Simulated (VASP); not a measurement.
# TiS2 (P-3m1) in VASP: a series of runs, part 2 of 2

VASP 6.6.1. Earlier steps stand in the parts before.

**3. Single point, LDA (volume scaled by 1.04)**

Contents of INCAR:

```
SYSTEM = TiS2
  PREC = Accurate
  ENCUT = 500
  EDIFF = 1E-6
  ISMEAR = -1
  SIGMA = 0.05
  LREAL = .False.
  LASPH = .True.
  NELM = 120
  ALGO = Normal
  ISIF = 2
  LWAVE = .False.
  LCHARG = .True.
  LELF = .True.
  LVHAR = .True.
  NBANDS = 19
  GGA_COMPAT = .False.
```

Contents of KPOINTS:

```
Automatic mesh
0
Gamma
  9 9 5
  0 0 0
```

Contents of POSCAR:

```
TiS2
1.0
    3.4568998858      0.0000000000      0.0000000000
   -1.7284499429      2.9937631195      0.0000000000
    0.0000000000      0.0000000000      5.7699428048
Ti S
1 2
Direct
    0.0000000000      0.0000000000      0.0000000000
    0.6666666667      0.3333333333      0.7500000000
    0.3333333333      0.6666666667      0.2500000000
```

Potentials or basis: VASP PAW LDA potentials, release 64 (Ti_sv, S).

On the command line:

```
cat potpaw_LDA.64/Ti_sv/POTCAR potpaw_LDA.64/S/POTCAR > POTCAR
mpirun -np 1 vasp_std > vasp.out
```

OUTCAR:

```text
SYSTEM = TiS2
   PREC = Accurate
   ENCUT = 500
   EDIFF = 1E-6
   ISMEAR = -1
   LREAL = .False.
   LASPH = .True.
   NELM = 120
   ISIF = 2

 ion  position               nearest neighbor table
   1  0.000  0.000  0.000-   2 2.46   3 2.46   2 2.46   3 2.46   2 2.46   3 2.46
   2  0.667  0.333  0.750-   1 2.46   1 2.46   1 2.46
   3  0.333  0.667  0.250-   1 2.46   1 2.46   1 2.46

  LATTYP: Found a hexagonal cell.
 ALAT       =     3.4568998858
 C/A-ratio  =     1.6691090270

  Lattice vectors:

 A1 = (   3.4568998858,   0.0000000000,   0.0000000000)
 A2 = (  -1.7284499429,   2.9937631195,   0.0000000000)
 A3 = (   0.0000000000,   0.0000000000,   5.7699428048)

Analysis of symmetry for initial positions (statically):
=====================================================================
 Subroutine PRICEL returns:
 Original cell was already a primitive cell.

 Routine SETGRP: Setting up the symmetry group for a
 hexagonal supercell.

 Subroutine GETGRP returns: Found 12 space group operations
 (whereof 12 operations were pure point group operations)
 out of a pool of 24 trial point group operations.

The static configuration has the point symmetry D_3d.

Analysis of symmetry for dynamics (positions and initial velocities):
=====================================================================
 Subroutine PRICEL returns:
 Original cell was already a primitive cell.

 Routine SETGRP: Setting up the symmetry group for a
 hexagonal supercell.

 Subroutine GETGRP returns: Found 12 space group operations
 (whereof 12 operations were pure point group operations)
 out of a pool of 24 trial point group operations.

The dynamic configuration has the point symmetry D_3d.

 Subroutine INISYM returns: Found 12 space group operations
 (whereof 12 operations are pure point group operations),
 and found     1 'primitive' translations

----------------------------------------------------------------------------------------

                                     Primitive cell

  volume of cell :      59.7139

  direct lattice vectors                    reciprocal lattice vectors
     3.456899886  0.000000000  0.000000000     0.289276529  0.167013882  0.000000000
    -1.728449943  2.993763120  0.000000000     0.000000000  0.334027764  0.000000000
     0.000000000  0.000000000  5.769942805     0.000000000  0.000000000  0.173311943

  length of vectors
     3.456899886  3.456899886  5.769942805     0.334027764  0.334027764  0.173311943

  position of ions in fractional coordinates (direct lattice)
     0.000000000  0.000000000  0.000000000
     0.666666667  0.333333333  0.750000000
     0.333333333  0.666666667  0.250000000

  ion indices of the primitive-cell ions
   primitive index   ion index
                 1           1
                 2           2
                 3           3

----------------------------------------------------------------------------------------

 KPOINTS: Automatic mesh

Automatic generation of k-mesh.
 Grid dimensions read from file:
 generate k-points for:    9    9    5

 Generating k-lattice:

  Cartesian coordinates                     Fractional coordinates (reciprocal lattice)
     0.032141837  0.018557098  0.000000000     0.111111111  0.000000000  0.000000000
     0.000000000  0.037114196  0.000000000     0.000000000  0.111111111  0.000000000
     0.000000000  0.000000000  0.034662389     0.000000000  0.000000000  0.200000000

  Length of vectors
     0.037114196  0.037114196  0.034662389

  Shift w.r.t. Gamma in fractional coordinates (k-lattice)
     0.000000000  0.000000000  0.000000000

 Subroutine IBZKPT returns following result:
 ===========================================

 Found     50 irreducible k-points:

 Following reciprocal coordinates:
            Coordinates               Weight
  0.000000  0.000000  0.000000      1.000000
  0.111111  0.000000  0.000000      6.000000
  0.222222  0.000000  0.000000      6.000000
  0.333333  0.000000  0.000000      6.000000
  0.444444  0.000000  0.000000      6.000000
  0.111111  0.111111  0.000000      6.000000
[... 16 lines left out ...]
  0.222222  0.111111  0.200000     12.000000
 -0.111111  0.333333  0.200000     12.000000
 [... further k-points ...]
   k-points           NKPTS =     50   k-points in BZ     NKDIM =     50   number of bands    NBANDS=     19
   number of dos      NEDOS =    301   number of ions     NIONS =      3
   total plane-waves  NPLWV =  32928
   dimension x,y,z NGX =    28 NGY =   28 NGZ =   42
   dimension x,y,z NGXF=    56 NGYF=   56 NGZF=   84
   ions per type =               1   2
   NGX,Y,Z   is equivalent  to a cutoff of  13.47, 13.47, 12.10 a.u.
   NGXF,Y,Z  is equivalent  to a cutoff of  26.93, 26.93, 24.20 a.u.
 SYSTEM =  TiS2
   PREC   = accura    normal or accurate (medium, high low for compatibility)
   ISTART =      0    job   : 0-new  1-cont  2-samecut
   ICHARG =      2    charge: 1-file 2-atom 10-const
   ISPIN  =      1    spin polarized calculation?
   LNONCOLLINEAR =      F non collinear calculations
   LSORBIT =      F    spin-orbit coupling
   LASPH  =      T    aspherical Exc in radial PAW
   ENCUT  =  500.0 eV  36.75 Ry    6.06 a.u.   6.30  6.30 10.52*2*pi/ulx,y,z
   NELM   =    120;   NELMIN=  2; NELMDL= -5     # of ELM steps
   EDIFF  = 0.1E-05   stopping-criterion for ELM
   LREAL  =      F    real-space projection
   EDIFFG = 0.1E-04   stopping-criterion for IOM
   NSW    =      0    number of steps for IOM
   IBRION =     -1    ionic relax: 0-MD 1-quasi-New 2-CG
   NFREE  =      0    steps in history (QN), initial steepest desc. (CG)
   ISIF   =      2    stress and relaxation
   ISYM   =      2    0-nonsym 1-usesym 2-fastsym
   POTIM  = 0.5000    time-step for ionic-motion
   TEBEG  =    0.0;   TEEND  =   0.0 temperature during run
   PSTRESS=    0.0 pullay stress
   NELECT =      24.0000    total number of electrons
   NUPDOWN=      -1.0000    fix difference up-down
   EMIN   =  10.00;   EMAX   =-10.00  energy-range for DOS
   EFERMI =   0.00;   METHOD = LEGACY
   ISMEAR =    -1;   SIGMA  =   0.05  broadening in eV -4-tet -1-fermi 0-gaus
   EFERMI_NEDOS =   21; number of points for ismear=-14 and -15
   IALGO  =     38    algorithm
   IMIX   =      4    mixing-type and parameters
     AMIX     =   0.40;   BMIX     =  1.00
     AMIX_MAG =   1.60;   BMIX_MAG =  1.00
  volume/ion in A,a.u.               =      19.90       134.32
  Fermi-wavevector in a.u.,A,eV,Ry     =   1.208148  2.283068 19.859344  1.459621
  Thomas-Fermi vector in A             =   2.343764
   LORBIT       =      0    0 simple, 1 ext, 2 COOP (PROOUT), +10 PAW based schemes
   GGA     = CA    functional components
   LHFCALC =     F    Hartree Fock is set to
   AEXX    =    0.0000 exact exchange contribution
   IVDW    =     0    specifies the selected vdW correction
   LEPSILON=     F    determine dielectric tensor
   LRPA    =     F    only Hartree local field effects (RPA)
 non-spin polarized calculation
  energy-cutoff  :      500.00
  volume of cell :       59.71
 maximum number of plane-waves:      1537
 NGX is ok and might be reduce to    28
   NGX = 13   NGY = 13   NGZ = 21

 number of electron      24.0000000 magnetization

 Free energy of the ion-electron system (eV)
  ---------------------------------------------------
  ext. energy  EPLUGINS =         0.00000000
  ---------------------------------------------------
  free energy    TOTEN  =       -21.83164340 eV

  energy without entropy =      -21.82562951  energy(sigma->0) =      -21.82863645

 E-fermi :   4.8030     XC(G=0): -10.2652

 val. band max:        4.7657204280   @ k =   0.1111   0.0000   0.0000
 cond. band min:       4.8036880551   @ k =   0.0000   0.0000   0.0000
 fundamental gap:      0.0379676272
 Fermi energy:         4.8030166869

 k-point     1 :       0.0000    0.0000    0.0000
  band No.  band energies     occupation
      1     -52.1901      2.00000
      2     -28.7897      2.00000
      3     -28.7568      2.00000
      4     -28.7568      2.00000
      5      -8.6342      2.00000
      6      -7.0557      2.00000
[... 11 lines left out ...]
     18      10.7275      0.00000
     19      11.1040      0.00000

 k-point     2 :       0.1111    0.0000    0.0000
  band No.  band energies     occupation
      1     -52.1889      2.00000
      2     -28.7871      2.00000
      3     -28.7701      2.00000
      4     -28.7598      2.00000
      5      -8.4979      2.00000
      6      -7.0254      2.00000
[... 476 lines left out ...]
 k-point    24 :      -0.1111    0.3333    0.2000
  band No.  band energies     occupation
      1     -52.1835      2.00000
      2     -28.8252      2.00000
      3     -28.7781      2.00000
      4     -28.7750      2.00000
      5      -7.7382      2.00000
      6      -6.9680      2.00000
[... 11 lines left out ...]
     18      12.3987      0.00000
     19      12.6146      0.00000

 [... further k-points ...]
[... 5 lines left out ...]
  --------------------------------------------------------------------------------------
  -------------------------------------------------------------------------------------
  Total       -3.6595070     -3.6595070     -3.0868018      0.0000000     -0.0000000      0.0000000
  in kB      -98.1877746    -98.1877746    -82.8215950      0.0000000     -0.0000000      0.0000000
  external PRESSURE =     -93.0657147 kB  Pullay stress =       0.0000000 kB

 VOLUME and BASIS-vectors are now :
 -----------------------------------------------------------------------------
  energy-cutoff  :      500.00
  volume of cell :       59.71
      direct lattice vectors                 reciprocal lattice vectors
     3.456899886  0.000000000  0.000000000     0.289276529  0.167013882  0.000000000
    -1.728449943  2.993763120  0.000000000     0.000000000  0.334027764  0.000000000
     0.000000000  0.000000000  5.769942805     0.000000000  0.000000000  0.173311943

 POSITION                                       TOTAL-FORCE (eV/Angst)
 -----------------------------------------------------------------------------------
      0.00000      0.00000      0.00000        -0.000000      0.000000     -0.000000
      1.72845      0.99792      4.32746        -0.000000     -0.000000      0.805028
     -0.00000      1.99584      1.44249         0.000000      0.000000     -0.805028
 -----------------------------------------------------------------------------------
    total drift:                               -0.000000     -0.000000     -0.000000

  FREE ENERGIE OF THE ION-ELECTRON SYSTEM (eV)
  ---------------------------------------------------
  free  energy   TOTEN  =       -21.8316433974 eV

  energy  without entropy=      -21.8256295063  energy(sigma->0) =      -21.82863645
```

stdout:

```text
POSCAR found type information on POSCAR TiS
 POSCAR found :  2 types and       3 ions
 scaLAPACK will be used
 LDA part: xc-table for (Slater(with rela. corr.)+CA(PZ))
 , standard interpolation
 POSCAR, INCAR and KPOINTS ok, starting setup
 FFT: planning ... GRIDC
 FFT: planning ... GRID_SOFT
 FFT: planning ... GRID
 WAVECAR not read
 entering main loop
```

Wall time 55 s (1 thread of Intel Xeon 6975P-C, shared host); peak memory 0.18 GiB.

What came out:

| Item | Value |
| --- | --- |
| Free energy | -21.8316 eV |
| Pressure | -9.3 GPa |
| Largest force | 0.805 eV/Å |
| Band gap on the k mesh | zero (band 12 reaches 4.89 eV, above the bottom of band 13 at 4.76 eV) |

Forces on the atoms (eV/Å):
```
Ti   0.000  0.000  0.000
S    0.000  0.000  0.805
S    0.000  0.000 -0.805
```

**4. Single point, LDA (volume scaled by 1.06)**

Contents of INCAR:

```
SYSTEM = TiS2
ALGO = Normal
EDIFF = 1E-6
ENCUT = 500
GGA_COMPAT = .False.
ISIF = 2
ISMEAR = -1
LASPH = .True.
LCHARG = .True.
LELF = .True.
LREAL = .False.
LVHAR = .True.
LWAVE = .False.
NBANDS = 19
NELM = 120
PREC = Accurate
SIGMA = 0.05
```

Contents of KPOINTS:

```
k-points
0
Gamma
  9 9 5
  0 0 0
```

Contents of POSCAR:

```
TiS2
1.0
    3.4789189501      0.0000000000      0.0000000000
   -1.7394594751      3.0128321885      0.0000000000
    0.0000000000      0.0000000000      5.8066950237
Ti S
1 2
Direct
    0.0000000000      0.0000000000      0.0000000000
    0.6666666667      0.3333333333      0.7500000000
    0.3333333333      0.6666666667      0.2500000000
```

On the command line:

```
cat potpaw_LDA.64/Ti_sv/POTCAR potpaw_LDA.64/S/POTCAR > POTCAR
mpirun -np 1 vasp_std > vasp.out
```

Wall time 55 s (1 thread of Intel Xeon 6975P-C, shared host); peak memory 0.18 GiB.

The run converged. Its results:

- Free energy: -21.7605 eV
- Pressure: -10.6 GPa
- Largest force: 0.980 eV/Å
- Band gap on the k mesh: zero (band 12 reaches 4.67 eV, above the bottom of band 13 at 4.57 eV)

Forces in eV/Å, atoms in the order of the input:
```
Ti   0.000  0.000  0.000
S    0.000  0.000  0.980
S    0.000  0.000 -0.980
```

Stress tensor (GPa, compression positive):
```
-11.13   0.00   0.00
  0.00 -11.13   0.00
  0.00   0.00  -9.60
```

Levels at points of the mesh, in eV from the Fermi level:
```tsv
k point	band 9	band 10	band 11	band 12	band 13	band 14	band 15	band 16
(0.00, 0.00, 0.00)	-2.57	-0.01	0.07	0.07	0.44	0.44	0.81	3.24
```

**5. The runs side by side**

```csv
cell,gap on the mesh (eV),pressure (GPa),largest force (eV/Å)
"a = 3.435, b = 3.435, c = 5.733 Å, angles 90.0, 90.0, 120.0°, 3 atoms",none,-7.9,0.62
"a = 3.457, b = 3.457, c = 5.770 Å, angles 90.0, 90.0, 120.0°, 3 atoms",none,-9.3,0.81
"a = 3.479, b = 3.479, c = 5.807 Å, angles 90.0, 90.0, 120.0°, 3 atoms",none,-10.6,0.98
```

Alike in all rows: task single point; level LDA; potentials or basis VASP PAW LDA potentials, release 64 (Ti_sv, S); no spin polarisation; k mesh 9 × 9 × 5; cutoff (eV) 500; smearing fermi-dirac 0.05 eV.

Absolute energies hang on the potentials; compare differences alone.
